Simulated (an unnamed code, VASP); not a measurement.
YbGa3B in VASP and in the unnamed code

```xyz
5
Lattice="4.3119 0.0000 0.0000 0.0000 4.3119 0.0000 0.0000 0.0000 4.3119" Properties=species:S:1:pos:R:3 pbc="T T T"
Ga    0.0000    2.1560    2.1560
Ga    2.1560    0.0000    2.1560
Ga    2.1560    2.1560    0.0000
Yb    0.0000    0.0000    0.0000
B     2.1560    2.1560    2.1560
```

Alike in both runs: task single point; functional r2SCAN; k mesh 6 × 6 × 6; no spin polarisation.

|  | VASP | unnamed code |
| --- | --- | --- |
| version | VASP 6.6.1 | unnamed code |
| potentials or method | VASP PAW PBE potentials, release 64 (Ga_d, Yb, B) | PAW plane waves |
| plane-wave cutoff (eV) | 800 | 500 |
| occupations | methfessel-paxton of order 1, width 0.0155 eV | cold, width 0.0155 eV |
| valence electrons in the cell | 66 | 66 |

The unnamed code gave:

* pressure (GPa): 9.2

Estimate VASP's values.

pressure (GPa): 8.5.

VASP's potentials were made for PBE, not for r2SCAN.

Neither program's run includes spin-orbit coupling.
